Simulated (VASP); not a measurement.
# Ge12Sb8Te23Se (a cell with a defect) in VASP: single point with PBE

Aim: the single point of Ge12Sb8Te23Se (a cell with a defect) with PBE.

Everything below comes from runs of VASP 6.6.1. Logs are shortened: lines on timing, memory, paths and dates and some standing lists are left out, and cuts for length are marked.

**1. The cell of the first run**

The cell holds a defect, 44 atoms: a = 10.519 Å, b = 10.519 Å, c = 13.627 Å, α = 74.77°, β = 74.77°, γ = 70.84°.

**2. Single point, PBE, collinear spin**

INCAR reads:

```
SYSTEM = Ge12Sb8Te23Se
PREC = Accurate
ENCUT = 410
EDIFF = 1E-6
ISMEAR = 0
SIGMA = 0.05
LREAL = Auto
LASPH = .True.
NELM = 200
ALGO = Normal
ISIF = 2
LWAVE = .False.
LCHARG = .True.
ISPIN = 2
MAGMOM = 0.5 0.5 0 0 0.5 0 0 0 0.5 0 0 0 0.5 0 0 0 0 0 0 0 0.5 0 0 0 0 0 0 0 0 0 0 0 0 0 0 0 0 0 0 0 0 0 0 0
LORBIT = 11
GGA = PE
LELF = .True.
LVHAR = .True.
NBANDS = 208
GGA_COMPAT = .False.
```

KPOINTS reads:

```
regular mesh
0
Gamma
  1 1 1
  0 0 0
```

POSCAR reads:

```
Ge12Sb8Te23Se
1.0
   -2.6422250000      6.0961500000      8.1546630000
   -2.6422250000     -6.0961500000      8.1546630000
   10.9182110000      0.0000000000      8.1546630000
Ge Sb Se Te
12 8 1 23
Direct
    0.3113937574      0.8471488121      0.1735545871
    0.8137137709      0.3364043994      0.1749522107
    0.3038570427      0.3252023042      0.6939706461
    0.8015140376      0.8252308176      0.6948409907
    0.2447628927      0.2602444383      0.0015775666
    0.7414283801      0.7580058969      0.0080137967
    0.2504993494      0.7667476570      0.4775341758
    0.7528240747      0.2674440546      0.4805679862
    0.1562525084      0.1746885010      0.3387081708
    0.6504087839      0.6694725088      0.3396280975
    0.1745725755      0.7014380914      0.8132682263
    0.6722211634      0.1968858363      0.8141898647
    0.9394530989      0.9498108058      0.3136675580
    0.4103457318      0.4372147293      0.3326940599
    0.9299306969      0.4495431771      0.8198977369
    0.4236665559      0.9452296463      0.8194237725
    0.5905446088      0.1147884458      0.1488961125
    0.0863359437      0.6143385202      0.1513706763
    0.5758699326      0.6069951701      0.6594291847
    0.0692275144      0.1021065707      0.6650713544
    0.1118069319      0.0770828223      0.1760646676
    0.5935940050      0.5734823294      0.1697854379
    0.1079429539      0.5847891708      0.6612985016
    0.6030233108      0.0811343864      0.6618336959
    0.5009979204     -0.0258514086      0.0094777540
    0.0087608700      0.4791736401      0.0044219972
    0.5035437225      0.4736664053      0.5087525731
    0.0061193145     -0.0245906149      0.5026045286
    0.3253286433      0.3149134589      0.1782733283
    0.8204965695      0.8124376079      0.1829410854
    0.3415505390      0.8408656536      0.6528488373
    0.8367827545      0.3363575393      0.6577459918
    0.7642833979      0.2461321361     -0.0081582031
    0.2600822238      0.7467617592     -0.0057843193
    0.7554970092      0.7291224531      0.5039982914
    0.2561552825      0.2276483689      0.5057585447
    0.4201113618      0.8996177591      0.3266736155
    0.9192608798      0.3992099963      0.3254365387
    0.4100293417      0.3917138227      0.8422993710
    0.9100109369      0.8944529839      0.8421522897
    0.1478645576      0.6427439204      0.3516046959
    0.6708804977      0.1520069424      0.3358889538
    0.1566446900      0.1485823863      0.8495916781
    0.6607145015      0.6512630074      0.8475503352
```

Potentials or basis: VASP PAW PBE potentials, release 64 (Ge_d, Sb, Se, Te).

The run is started by

```
cat potpaw_PBE.64/Ge_d/POTCAR potpaw_PBE.64/Sb/POTCAR potpaw_PBE.64/Se/POTCAR potpaw_PBE.64/Te/POTCAR > POTCAR
mpirun -np 1 vasp_gam > vasp.out
```

OUTCAR:

```text
SYSTEM = Ge12Sb8Te23Se
   PREC = Accurate
   ENCUT = 410
   EDIFF = 1E-6
   ISMEAR = 0
   LREAL = Auto
   LASPH = .True.
   NELM = 200
   ISIF = 2
   ISPIN = 2
   LORBIT = 11
   GGA = PE

 ion  position               nearest neighbor table
   1  0.311  0.847  0.174-  21 2.63  37 2.87  25 2.93  34 3.13
   2  0.814  0.336  0.175-  22 2.79  38 2.87  42 2.96  26 3.09  33 3.11
   3  0.304  0.325  0.694-  23 2.84  39 2.87  43 2.91  36 3.21  27 3.24
   4  0.802  0.825  0.695-  24 2.82  44 2.83  40 2.89  35 3.22
   5  0.245  0.260  0.002-  39 2.77  26 2.78  29 2.99  43 3.09
   6  0.741  0.758  0.008-  25 2.79  40 2.86  30 2.96  22 3.00  44 3.11
   7  0.250  0.767  0.478-  37 2.75  28 2.79  41 2.98  23 3.09  31 3.15
   8  0.753  0.267  0.481-  38 2.75  27 2.81  42 2.99  32 3.10  24 3.14
   9  0.156  0.175  0.339-  38 2.82  29 2.85  36 2.98  28 3.12  37 3.29
  10  0.650  0.669  0.340-  37 2.81  30 2.85  22 3.01  35 3.02  27 3.11  38 3.29
  11  0.175  0.701  0.813-  31 2.83  40 2.86  23 2.99  34 3.03
  12  0.672  0.197  0.814-  32 2.79  39 2.85  24 3.00  33 3.05
  13  0.939  0.950  0.314-  21 2.66  42 2.92  28 2.94  30 3.25  41 3.25  35 3.61
  14  0.410  0.437  0.333-  41 2.89  22 2.93  27 2.97  29 3.17  36 3.26  42 3.33
  15  0.930  0.450  0.820-  23 2.87  44 2.93  26 2.96  32 3.25  43 3.28  33 3.28
  16  0.424  0.945  0.819-  24 2.87  43 2.92  25 3.02  31 3.17  34 3.25  44 3.28
  17  0.591  0.115  0.149-  33 2.81  29 2.89  42 3.04  25 3.16  30 3.31  37 3.42
  18  0.086  0.614  0.151-  34 2.81  30 2.89  41 3.07  26 3.13  29 3.32  38 3.38
  19  0.576  0.607  0.659-  35 2.79  31 2.86  44 3.11  27 3.13  32 3.24  39 3.42
  20  0.069  0.102  0.665-  32 2.85  36 2.88  43 3.09  28 3.17  31 3.26  40 3.30
  21  0.112  0.077  0.176-   1 2.63  13 2.66
  22  0.594  0.573  0.170-   2 2.79  14 2.93   6 3.00  10 3.01
  23  0.108  0.585  0.661-   3 2.84  15 2.87  11 2.99   7 3.09
  24  0.603  0.081  0.662-   4 2.82  16 2.87  12 3.00   8 3.14
  25  0.501  0.974  0.009-   6 2.79   1 2.93  16 3.02  17 3.16
  26  0.009  0.479  0.004-   5 2.78  15 2.96   2 3.09  18 3.13
  27  0.504  0.474  0.509-   8 2.81  14 2.97  10 3.11  19 3.13   3 3.24
  28  0.006  0.975  0.503-   7 2.79  13 2.94   9 3.12  20 3.17
  29  0.325  0.315  0.178-   9 2.85  17 2.89   5 2.99  14 3.17  18 3.32
  30  0.820  0.812  0.183-  10 2.85  18 2.89   6 2.96  13 3.25  17 3.31
  31  0.342  0.841  0.653-  11 2.83  19 2.86   7 3.15  16 3.17  20 3.26
  32  0.837  0.336  0.658-  12 2.79  20 2.85   8 3.10  19 3.24  15 3.25
  33  0.764  0.246  0.992-  17 2.81  12 3.05   2 3.11  15 3.28
  34  0.260  0.747  0.994-  18 2.81  11 3.03   1 3.13  16 3.25
  35  0.755  0.729  0.504-  19 2.79  10 3.02   4 3.22  13 3.61
  36  0.256  0.228  0.506-  20 2.88   9 2.98   3 3.21  14 3.26
  37  0.420  0.900  0.327-   7 2.75  10 2.81   1 2.87   9 3.29  17 3.42
  38  0.919  0.399  0.325-   8 2.75   9 2.82   2 2.87  10 3.29  18 3.38
  39  0.410  0.392  0.842-   5 2.77  12 2.85   3 2.87  19 3.42
  40  0.910  0.894  0.842-  11 2.86   6 2.86   4 2.89  20 3.30
  41  0.148  0.643  0.352-  14 2.89   7 2.98  18 3.07  13 3.25
  42  0.671  0.152  0.336-  13 2.92   2 2.96   8 2.99  17 3.04  14 3.33
  43  0.157  0.149  0.850-   3 2.91  16 2.92   5 3.09  20 3.09  15 3.28
  44  0.661  0.651  0.848-   4 2.83  15 2.93   6 3.11  19 3.11  16 3.28

  LATTYP: Found a base centered monoclinic cell.
 ALAT       =    17.1440813804
 B/A-ratio  =     0.7111667128
 C/A-ratio  =     0.7948745363
 COS(beta)  =    -0.3223070326

  Lattice vectors:

 A1 = (   2.6422250000,  -6.0961500000,  -8.1546630000)
 A2 = (   2.6422250000,   6.0961500000,  -8.1546630000)
 A3 = (  10.9182110000,   0.0000000000,   8.1546630000)

Analysis of symmetry for initial positions (statically):
=====================================================================
 Subroutine PRICEL returns:
 Original cell was already a primitive cell.

 Routine SETGRP: Setting up the symmetry group for a
 base centered monoclinic supercell.

 Subroutine GETGRP returns: Found  1 space group operations
 (whereof  1 operations were pure point group operations)
 out of a pool of  4 trial point group operations.

The static configuration has the point symmetry C_1 .

Analysis of symmetry for dynamics (positions and initial velocities):
=====================================================================
 Subroutine PRICEL returns:
 Original cell was already a primitive cell.

 Routine SETGRP: Setting up the symmetry group for a
 base centered monoclinic supercell.

 Subroutine GETGRP returns: Found  1 space group operations
 (whereof  1 operations were pure point group operations)
 out of a pool of  4 trial point group operations.

The dynamic configuration has the point symmetry C_1 .

Analysis of structural, dynamic, and magnetic symmetry:
[... 163 lines left out ...]
   ISTART =      0    job   : 0-new  1-cont  2-samecut
   ICHARG =      2    charge: 1-file 2-atom 10-const
   ISPIN  =      2    spin polarized calculation?
   LNONCOLLINEAR =      F non collinear calculations
   LSORBIT =      F    spin-orbit coupling
   LASPH  =      T    aspherical Exc in radial PAW
   ENCUT  =  410.0 eV  30.13 Ry    5.49 a.u.  17.37 17.37 22.50*2*pi/ulx,y,z
   NELM   =    200;   NELMIN=  2; NELMDL= -5     # of ELM steps
   EDIFF  = 0.1E-05   stopping-criterion for ELM
   LREAL  =      T    real-space projection
   EDIFFG = 0.1E-04   stopping-criterion for IOM
   NSW    =      0    number of steps for IOM
   IBRION =     -1    ionic relax: 0-MD 1-quasi-New 2-CG
   NFREE  =      0    steps in history (QN), initial steepest desc. (CG)
   ISIF   =      2    stress and relaxation
   ISYM   =      2    0-nonsym 1-usesym 2-fastsym
   POTIM  = 0.5000    time-step for ionic-motion
   TEBEG  =    0.0;   TEEND  =   0.0 temperature during run
   PSTRESS=    0.0 pullay stress
   NELECT =     352.0000    total number of electrons
   NUPDOWN=      -1.0000    fix difference up-down
   EMIN   =  10.00;   EMAX   =-10.00  energy-range for DOS
   EFERMI =   0.00;   METHOD = LEGACY
   ISMEAR =     0;   SIGMA  =   0.05  broadening in eV -4-tet -1-fermi 0-gaus
   EFERMI_NEDOS =   21; number of points for ismear=-14 and -15
   IALGO  =     38    algorithm
   IMIX   =      4    mixing-type and parameters
     AMIX     =   0.40;   BMIX     =  1.00
     AMIX_MAG =   1.60;   BMIX_MAG =  1.00
  volume/ion in A,a.u.               =      30.64       206.78
  Fermi-wavevector in a.u.,A,eV,Ry     =   1.046327  1.977271 14.895651  1.094799
  Thomas-Fermi vector in A             =   2.181160
   LORBIT       =     11    0 simple, 1 ext, 2 COOP (PROOUT), +10 PAW based schemes
   GGA     = PE    functional components
   LHFCALC =     F    Hartree Fock is set to
   AEXX    =    0.0000 exact exchange contribution
   IVDW    =     0    specifies the selected vdW correction
   LEPSILON=     F    determine dielectric tensor
   LRPA    =     F    only Hartree local field effects (RPA)
 spin polarized calculation
 Gauss-broadening in eV      SIGMA  =   0.05
  energy-cutoff  :      410.00
  volume of cell :     1348.23
 maximum number of plane-waves:     12713
 NGX is ok and might be reduce to    70
   NGX = 35   NGY = 35   NGZ = 45

 number of electron     351.9999968 magnetization       0.0001084

 Free energy of the ion-electron system (eV)
  ---------------------------------------------------
  ext. energy  EPLUGINS =         0.00000000
  ---------------------------------------------------
  free energy    TOTEN  =      -163.78171292 eV

  energy without entropy =     -163.78171292  energy(sigma->0) =     -163.78171292

 E-fermi :   5.4918     XC(G=0):  -9.2664

 val. band max:        5.2475077619   @ k =   0.0000   0.0000   0.0000
 cond. band min:       6.1021518212   @ k =   0.0000   0.0000   0.0000
 fundamental gap:      0.8546440592
 Fermi energy:         5.4918391599

 spin component 1

 k-point     1 :       0.0000    0.0000    0.0000
  band No.  band energies     occupation
      1     -19.3118      1.00000
      2     -19.3014      1.00000
      3     -19.2974      1.00000
      4     -19.2922      1.00000
      5     -19.2921      1.00000
      6     -19.2875      1.00000
[... 180 lines left out ...]
    187       6.7089      0.00000
    188       6.8434      0.00000
 Fermi energy:         5.4918391599

 spin component 2

 k-point     1 :       0.0000    0.0000    0.0000
  band No.  band energies     occupation
      1     -19.3118      1.00000
      2     -19.3014      1.00000
      3     -19.2974      1.00000
      4     -19.2922      1.00000
      5     -19.2921      1.00000
      6     -19.2875      1.00000
[... 180 lines left out ...]
    187       6.7089      0.00000
    188       6.8434      0.00000
 [bands above 188 left out]

------------------------ aborting loop because EDIFF is reached ----------------------------------------

  FORCE on cell =-STRESS in cart. coord.  units (eV):
  Direction    XX          YY          ZZ          XY          YZ          ZX
  --------------------------------------------------------------------------------------
  -------------------------------------------------------------------------------------
  Total      -17.3089813     48.7736713     -3.5472878      3.5321105     -4.0291515      5.0773040
  in kB      -20.5691706     57.9603124     -4.2154282      4.1973922     -4.7880521      6.0336267
  external PRESSURE =      11.0585712 kB  Pullay stress =       0.0000000 kB

 VOLUME and BASIS-vectors are now :
 -----------------------------------------------------------------------------
  energy-cutoff  :      410.00
  volume of cell :     1348.23
      direct lattice vectors                 reciprocal lattice vectors
    -2.642225000  6.096150000  8.154663000    -0.036871971  0.082018979  0.049367577
    -2.642225000 -6.096150000  8.154663000    -0.036871971 -0.082018979  0.049367577
    10.918211000  0.000000000  8.154663000     0.073743942  0.000000000  0.023894070

 POSITION                                       TOTAL-FORCE (eV/Angst)
 -----------------------------------------------------------------------------------
     -1.16622     -3.26604     10.86280         0.004768      0.012684     -0.010971
     -1.12871      2.90975     10.80550        -0.002446      0.017040     -0.012708
      5.91480     -0.13012     10.78886         0.001866     -0.000670     -0.020228
      3.28819     -0.14458     18.93175        -0.005613      0.005161     -0.007493
     -1.31712     -0.09438      4.13103         0.009608      0.020728     -0.001514
     -3.87435     -0.10106     12.29273        -0.012317      0.009414      0.017240
[... 36 lines left out ...]
      8.46954      0.04915      9.41716        -0.005869     -0.010923      0.006708
      5.78719      0.05762     17.61022         0.007757      0.000268     -0.004480
 -----------------------------------------------------------------------------------
    total drift:                               -0.000887      0.006582      0.000670

  FREE ENERGIE OF THE ION-ELECTRON SYSTEM (eV)
  ---------------------------------------------------
  free  energy   TOTEN  =      -163.7817129199 eV

  energy  without entropy=     -163.7817129199  energy(sigma->0) =     -163.78171292

 total charge

# of ion       s       p       d       tot
------------------------------------------
    1        1.330   0.753  10.013  12.096
    2        1.329   0.769  10.012  12.110
    3        1.327   0.766  10.008  12.102
    4        1.328   0.774  10.008  12.110
    5        1.313   0.803  10.013  12.129
    6        1.309   0.803  10.013  12.124
[... 36 lines left out ...]
   43        1.406   1.893   0.038   3.337
   44        1.405   1.900   0.038   3.343
--------------------------------------------------
tot         59.535  64.082 121.295 244.911

 magnetization (x)

# of ion       s       p       d       tot
------------------------------------------
    1       -0.000   0.000   0.000   0.000
    2       -0.000   0.000   0.000   0.000
    3        0.000  -0.000  -0.000  -0.000
    4        0.000  -0.000  -0.000  -0.000
    5       -0.000   0.000  -0.000   0.000
    6        0.000   0.000   0.000   0.000
[... 36 lines left out ...]
   43        0.000   0.000  -0.000   0.000
   44        0.000   0.000  -0.000   0.000
--------------------------------------------------
tot         -0.000  -0.000   0.000  -0.000
```

Wall time 20 min (1 thread of Intel Xeon 8259CL, shared host); peak memory 1.3 GiB.

Results:

* Free energy: -163.7817 eV
* Pressure: 1.1 GPa
* Largest force: 0.047 eV/Å
* Band gap on the k mesh: 0.85 eV
* Net moment: 0.00 μB per cell
* Valence electrons inside the program's atomic spheres: Ge 12.10, 12.11, 12.13, 12.12, 12.14 (each value once); Sb 2.33, 2.34, 2.35 (each value once); Se 3.77; Te 3.35, 3.34, 3.36, 3.37, 3.33 (each value once)

Forces in eV/Å, atoms in the order of the input:
```
Ge   0.005  0.013 -0.011
Ge  -0.002  0.017 -0.013
Ge   0.002 -0.001 -0.020
Ge  -0.006  0.005 -0.007
Ge   0.010  0.021 -0.002
Ge  -0.012  0.009  0.017
Ge   0.031  0.004 -0.003
Ge   0.029 -0.005  0.003
Ge   0.010  0.010 -0.022
Ge   0.022  0.014 -0.006
Ge   0.009  0.009 -0.003
Ge   0.012  0.011 -0.006
Sb   0.006  0.009 -0.015
Sb  -0.015  0.012  0.005
Sb  -0.003  0.010 -0.014
Sb  -0.002  0.015 -0.011
Sb   0.012  0.037 -0.016
Sb   0.008  0.029 -0.009
Sb   0.039  0.014 -0.021
Sb   0.007  0.028 -0.021
Se   0.000 -0.012  0.003
Te   0.002 -0.031 -0.014
Te  -0.011 -0.005  0.008
Te  -0.009 -0.002  0.005
Te   0.001 -0.007  0.002
Te   0.008 -0.027  0.003
Te   0.008 -0.003  0.013
Te   0.021 -0.008  0.004
Te  -0.005 -0.030  0.019
Te  -0.021 -0.024  0.018
Te  -0.007 -0.026 -0.004
Te  -0.014 -0.026  0.008
Te  -0.022  0.000  0.009
Te  -0.028  0.000 -0.002
Te  -0.026  0.007  0.021
Te   0.013  0.003  0.013
Te  -0.017 -0.013  0.022
Te  -0.019 -0.012  0.026
Te  -0.017 -0.009  0.017
Te  -0.001  0.000  0.007
Te  -0.013 -0.017  0.002
Te  -0.006 -0.008 -0.007
Te  -0.006 -0.011  0.007
Te   0.008  0.000 -0.004
```

Caveat: the k points lie up to 0.64 Å⁻¹ apart; spin-orbit coupling is left out, which moves the levels of the heavy elements.
